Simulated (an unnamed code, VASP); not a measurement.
**B3As2: VASP beside the unnamed code**

INCAR

```
PREC     = Accurate       # precision mode
ENCUT    = 600            # plane-wave cutoff, eV
EDIFF    = 1E-7           # SCF threshold, eV
ISMEAR   = 0              # smearing method
SIGMA    = 0.1            # smearing width, eV
LREAL    = False          # projectors in reciprocal space
LASPH    = True           # aspherical terms in the spheres
NELM     = 120            # most SCF steps
ALGO     = Normal         # electronic algorithm
ISIF     = 3              # what is computed and relaxed
LWAVE    = False          # write WAVECAR
LCHARG   = False          # write CHGCAR
GGA      = PE             # functional
IBRION   = 2              # ionic algorithm
NSW      = 90             # ionic steps
EDIFFG   = -0.04          # ionic threshold
GGA_COMPAT= False        
NELMIN   = 4
```

Contents of KPOINTS:

```
Automatic mesh
0
Gamma
  4 4 6
```

The input POSCAR:

```
B3As2
1.0
    3.2934355400     -3.5994098400      0.0000000000
    3.2934355400      3.5994098400      0.0000000000
    0.0000000000      0.0000000000      3.6490954800
B As
3 2
Direct
    0.8977120200      0.8977120200      0.0000000000
    0.1022879800      0.1022879800      0.0000000000
    0.5000000000      0.5000000000      0.5000000000
    0.0000000000      0.5000000000      0.0000000000
    0.5000000000      0.0000000000      0.0000000000
```

Input for the unnamed code:

```yaml
crystal:
  lattice:
    - [3.29343554, -3.59940984, 0.0]
    - [3.29343554, 3.59940984, 0.0]
    - [0.0, 0.0, 3.64909548]
  atoms:
    - { symbol: B, position: [0.89771202, 0.89771202, 0.0] }
    - { symbol: B, position: [0.10228798, 0.10228798, 0.0] }
    - { symbol: B, position: [0.5, 0.5, 0.5] }
    - { symbol: As, position: [0.0, 0.5, 0.0] }
    - { symbol: As, position: [0.5, 0.0, 0.0] }
basis:
  ecutwfc: 420
kpoints:
  mp_grid: { grid: [4, 4, 6] }
hamiltonian:
  xc: pbe
scf:
  occupations: { method: gaussian, width: 0.1 }
  lower_state_search: "off"
output:
  forces: true
  stress: true
  eigenvalues: true
relax:
  adjacent_minimum: "off"
  f_tol: 0.04
  max_steps: 70
  cell: { stress_tol: 0.4 }
```

Alike in both runs: task relaxation of cell and atoms; functional PBE; k mesh 4 × 4 × 6; occupations gaussian, width 0.1 eV; no spin polarisation.

|  | VASP | unnamed code |
| --- | --- | --- |
| version | VASP 6.6.1 | unnamed code |
| potentials or method | VASP PAW PBE potentials, release 64 (B, As_d), cutoff 600 eV | scalar-relativistic, plane waves, PAW |
| valence electrons in the cell | 39 | 39 |

|  | VASP | unnamed code | unnamed code less VASP |
| --- | --- | --- | --- |
| gap on the k mesh at the Fermi level, each at its own relaxed structure (eV) | none | none | - |
| relaxed volume (Å³/atom) | 13.76 | 13.73 | -0.028 |
| relaxed cell length with the largest relative difference (Å) | 2.751 | 2.744 | -0.0067 |

A gap of «none» marks a metal or a gap that the smearing closes.

Noted on VASP's run: the volume moved by over 15 %.

How long it took:

|  | VASP | unnamed code |
| --- | --- | --- |
| wall time | not given | 93 s |
| run on | 1 core | 1 thread |
| processor | Intel Xeon 6975P-C (Granite Rapids) | Intel Xeon at 2.5 GHz (Skylake/Cascade Lake) |
| launch command | `mpirun -np 1 vasp_std > vasp.out` | `dft run input.yaml --threads 1 --pin off --max-ram 2560MiB --backend cpu --events-out ev --progress --plain --runs-dir out` |

Each run was timed once on a host shared with other jobs, which can slow it. The unnamed code's time covers its whole relaxation, of 11 steps. The unnamed code was a development build. These times show the scale of the cost.
